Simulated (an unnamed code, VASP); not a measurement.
**MnS in VASP and in the unnamed code**

INCAR

```
SYSTEM = MnS
PREC = Accurate ; ENCUT = 520
EDIFF = 1E-6 ; ISMEAR = -1
SIGMA = 0.05 ; LREAL = .False.
LASPH = .True. ; NELM = 150
ALGO = Normal ; ISIF = 2
LWAVE = .False. ; LCHARG = .True.
ISPIN = 2 ; MAGMOM = 4 0
LORBIT = 11 ; LMAXMIX = 4
LELF = .True. ; LVHAR = .True.
NBANDS = 20
```

Contents of KPOINTS:

```
Automatic mesh
0
Gamma
  9 9 9
  0 0 0
```

Contents of POSCAR:

```
MnS
1.0
    0.0000000000      2.6045000000      2.6045000000
    2.6045000000      0.0000000000      2.6045000000
    2.6045000000      2.6045000000      0.0000000000
Mn S
1 1
Direct
    0.0000000000      0.0000000000      0.0000000000
    0.5000000000      0.5000000000      0.5000000000
```

File input.yaml:

```yaml
crystal:
  lattice:
    - [0.0, 2.6045, 2.6045]
    - [2.6045, 0.0, 2.6045]
    - [2.6045, 2.6045, 0.0]
  atoms:
    - { symbol: Mn, position: [0.0, 0.0, 0.0], spin: 4.0 }
    - { symbol: S, position: [0.5, 0.5, 0.5] }
hamiltonian:
  xc: lda
  pseudopotentials: { kind: paw }
magnetization:
  spin_polarized: true
kpoints:
  mp_grid: { grid: [9, 9, 9] }
scf:
  occupations: { method: fermi_dirac, width: 0.05 }
output:
  forces: true
  stress: true
  eigenvalues: true
```

Alike in both runs: task single point; functional LDA; k mesh 9 × 9 × 9; occupations fermi-dirac, width 0.05 eV; collinear spin.

|  | VASP | unnamed code |
| --- | --- | --- |
| version | VASP 6.6.1 | unnamed code |
| potentials or method | VASP PAW LDA potentials, release 64 (Mn_pv, S) | unnamed-code PAW |
| plane-wave cutoff (eV) | 520 | 420 |
| valence electrons in the cell | 19 | 21 |

```tsv
	VASP	unnamed code	unnamed code less VASP
gap on the k mesh at the Fermi level (eV)	none	none	-
pressure (GPa)	-12.4	-11.6	+0.89
net moment per atom (μB)	2.25	2.29	+0.037
size of the moment on the site where the two differ most (μB)	0.09	0.14	+0.048
```

LDA's correlation is that of Perdew and Zunger in VASP and of Perdew and Wang (1992) in the unnamed code. Site moments also hang on the region over which each program counts them. A gap of «none» marks a metal or a gap that the smearing closes. VASP's potentials hold 19 valence electrons a cell and the unnamed code's 21, so a difference there can come from the potentials and not from the codes.

How long it took:

- unnamed code: 2.3 s of wall time on 2 threads of an Arm Neoverse V1, started by `dft run input.yaml --threads 2 --pin off --max-ram 5632MiB --backend cpu --events-out ev --progress --plain --runs-dir out`.

Each run was timed once on a shared host, so it is rough. A run may also have computed things that aren't shown. The unnamed code was a development build.
